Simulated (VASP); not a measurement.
## La6N: single point with PBE

Crystal: La6N.

```
CELL_PARAMETERS angstrom
6.01877 0.00000 0.00000
0.00000 6.01877 0.00000
0.00000 0.00000 6.01877
ATOMIC_POSITIONS crystal
La 0.00000 0.50000 0.50000
La 0.50000 0.00000 0.50000
La 0.50000 0.50000 0.00000
La 0.50000 0.00000 0.00000
La 0.00000 0.50000 0.00000
La 0.00000 0.00000 0.50000
N 0.00000 0.00000 0.00000
```

The cell was generated, and may not be a known phase.

```yaml
Program: VASP 6.6.1
Task: single point
Functional: PBE
Potentials_or_basis: VASP PAW PBE potentials, release 64 (La, N)
Cutoff: 600 eV
k_mesh: 3 × 3 × 3
Occupations: gaussian, width 0.2 eV
Spin: no spin polarisation
Dipole_correction: no
Further_INCAR_settings: ALGO = Normal; EDIFF = 1e-06; NBANDS = 44
```

| Quantity | Value |
| --- | --- |
| Pressure | -0.4 GPa |
| Band gap on the k mesh | zero (an odd number of electrons rules out a gap without spin polarisation) |

Levels at points of the mesh, in eV from the Fermi level:
```csv
k point,band 34,band 35,band 36,band 37,band 38,band 39
"(0.00, 0.00, 0.00)",-0.79,-0.72,-0.64,-0.64,-0.64,-0.01
```

Run time: 2.1 min on 1 thread of Intel(R) Xeon(R) Processor (Emerald Rapids) (shared host), peak memory 0.34 GiB.

Caveat: spin-orbit coupling is left out, which moves the levels of the heavy elements.
